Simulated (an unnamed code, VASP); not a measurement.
**Two plane-wave programs on SnO**

```
CELL_PARAMETERS angstrom
3.81370 0.00000 0.00000
0.00000 3.81370 0.00000
0.00000 0.00000 4.88691
ATOMIC_POSITIONS crystal
Sn 0.50000 0.00000 0.76463
Sn 0.00000 0.50000 0.23537
O 0.00000 0.00000 0.00000
O 0.50000 0.50000 0.00000
```

Alike in both runs: functional r2SCAN; k mesh 5 × 5 × 5; occupations fermi-dirac, width 0.05 eV; non-collinear spin, spin-orbit coupling.

|  | VASP | unnamed code |
| --- | --- | --- |
| version | VASP 6.6.1 | unnamed code |
| potentials or method | VASP PAW PBE potentials, release 64 (Sn_d, O) | unnamed-code PAW |
| plane-wave cutoff (eV) | 520 | 500 |
| valence electrons in the cell | 40 | 40 |
| task | single point | band structure |

|  | VASP | unnamed code | unnamed code less VASP |
| --- | --- | --- | --- |
| pressure (GPa) | 0.1 | -0.5 | -0.59 |
| traceless stress, the component that is largest in VASP (GPa) | 0.13 | 0.17 | +0.046 |
| rms of the force components (eV/Å) | 0.005 | 0.054 | +0.0485 |

VASP's potentials were made for PBE, not for r2SCAN. Atom by atom the forces differ by 0.059 eV/Å (rms over components). The functional is the same, so the differences come from potentials, cutoffs and numerics.

Time and hardware:

- unnamed code: 64 s of wall time on 2 threads of an Intel Xeon Platinum 8488C (Sapphire Rapids), started by `dft run input.yaml --threads 2 --pin off --max-ram 5632MiB --backend cpu --events-out ev --progress --plain --runs-dir out`.

Each time is that of a single run on a host shared with other jobs, which can slow it. A run may also have computed things that aren't shown. The unnamed code was a development build.
